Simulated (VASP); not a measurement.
A run of VASP 6.6.1 is set up as follows.

Contents of POSCAR:

```
GaGe3
1.0
    0.0000000000      3.3871670000      3.3871670000
    3.3871670000      0.0000000000      3.3871670000
    3.3871670000      3.3871670000      0.0000000000
Ge Ga
3 1
Direct
    0.5000000000      0.5000000000      0.5000000000
    0.7500000000      0.7500000000      0.7500000000
    0.2500000000      0.2500000000      0.2500000000
    0.0000000000      0.0000000000      0.0000000000
```

File INCAR.step1:

```
ALGO = Normal ; EDIFF = 1E-5
ENCUT = 520 ; GGA = PE
ISIF = 2 ; ISMEAR = -1
KPAR = 4 ; LASPH = True
LCHARG = False ; LREAL = False
LWAVE = True ; NBANDS = 36
NELM = 60 ; PREC = Accurate
SIGMA = 0.05
```

The input INCAR.step2:

```
AEXX = 0.35 ; ALGO = Normal
EDIFF = 1E-6 ; ENCUT = 520
GGA = PE ; ISIF = 2
ISMEAR = -1 ; ISTART = 1
KPAR = 4 ; LASPH = True
LCHARG = False ; LHFCALC = True
LREAL = False ; LWAVE = False
NBANDS = 36 ; NELM = 60
PREC = Accurate ; PRECFOCK = Normal
SIGMA = 0.05
```

Contents of KPOINTS:

```
k-points
0
Gamma
  4 4 4
```

Potentials or basis: VASP PAW PBE potentials, release 64 (Ge_d, Ga_d).

Command:

```bash
$ cat potpaw_PBE.64/Ge_d/POTCAR potpaw_PBE.64/Ga_d/POTCAR > POTCAR
$ cp INCAR.step1 INCAR
$ mpirun -np 4 vasp_std > vasp.out
$ cp INCAR.step2 INCAR
$ mpirun -np 4 vasp_std > vasp.out
```

**Question.** What does it give for the band gap on the k mesh?

**Answer.** Zero (an odd number of electrons rules out a gap without spin polarisation).

**Question.** What does it give for the pressure?

**Answer.** -2.1 GPa.

Caveat: the k points lie up to 0.40 Å⁻¹ apart, too coarse for converged energies and pressures of a metal; the PAW data sets were made with another functional, which shifts forces and pressure a little; an odd number of electrons without spin polarisation forces a metal; a magnetic or distorted state may lie lower.

The VASP run behind this (4 atoms in its input) took 46 min of wall time on 4 MPI ranks of virtual AMD Turin. The host was shared with other jobs, which can slow a run.
